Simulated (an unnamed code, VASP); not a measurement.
## Two plane-wave programs on Ta2N

```xyz
9
Lattice="5.0964 0.0000 0.0000 -2.5482 4.4136 0.0000 0.0000 0.0000 5.1407" Properties=species:S:1:pos:R:3 pbc="T T T"
Ta    1.5776    2.7325    3.8689
Ta   -0.9706    1.6811    3.8689
Ta    1.9411    0.0000    3.8689
Ta    0.9706    1.6811    1.2718
Ta   -1.5776    2.7325    1.2718
Ta    3.1553    0.0000    1.2718
N     2.5482    1.4712    2.5704
N     0.0000    2.9424    2.5704
N     0.0000    0.0000    0.0000
```

Alike in both runs: task single point; functional LDA; k mesh 9 × 9 × 8; occupations gaussian, width 0.15 eV; no spin polarisation.

|  | VASP | unnamed code |
| --- | --- | --- |
| version | VASP 6.6.1 | unnamed code |
| potentials or method | VASP PAW LDA potentials, release 64 (Ta_pv, N), cutoff 520 eV | scalar-relativistic, plane waves, PAW |
| valence electrons in the cell | 81 | 93 |

|  | VASP | unnamed code | unnamed code less VASP |
| --- | --- | --- | --- |
| gap on the k mesh at the Fermi level (eV) | none | none | - |
| pressure (GPa) | 18.1 | 16.4 | -1.73 |
| traceless stress, the component that is largest in VASP (GPa) | -15.08 | -15.05 | +0.026 |
| rms of the force components (eV/Å) | 3.170 | 3.144 | -0.0254 |

LDA's correlation is that of Perdew and Zunger in VASP and of Perdew and Wang (1992) in the unnamed code. Atom by atom the forces differ by 0.030 eV/Å (rms over components). A gap of «none» marks a metal or a gap that the smearing closes. VASP's potentials hold 81 valence electrons a cell and the unnamed code's 93, so a difference there can come from the potentials and not from the codes.

Spin-orbit coupling is off throughout.

Run times:

|  | VASP | unnamed code |
| --- | --- | --- |
| wall time | not given | 10 s |
| run on | 1 core | 4 threads |
| processor | Intel Xeon 6975P-C (Granite Rapids) | AMD EPYC 7R43 (Zen 3) |
| launch command | `mpirun -np 1 vasp_std > vasp.out` | `dft run input.yaml --threads 4 --pin off --max-ram 8192MiB --backend cpu --events-out ev --progress --plain --runs-dir out` |

Each time is that of a single run on a shared host, so it is rough. A run may also have computed things that aren't shown. The unnamed code was a development build.
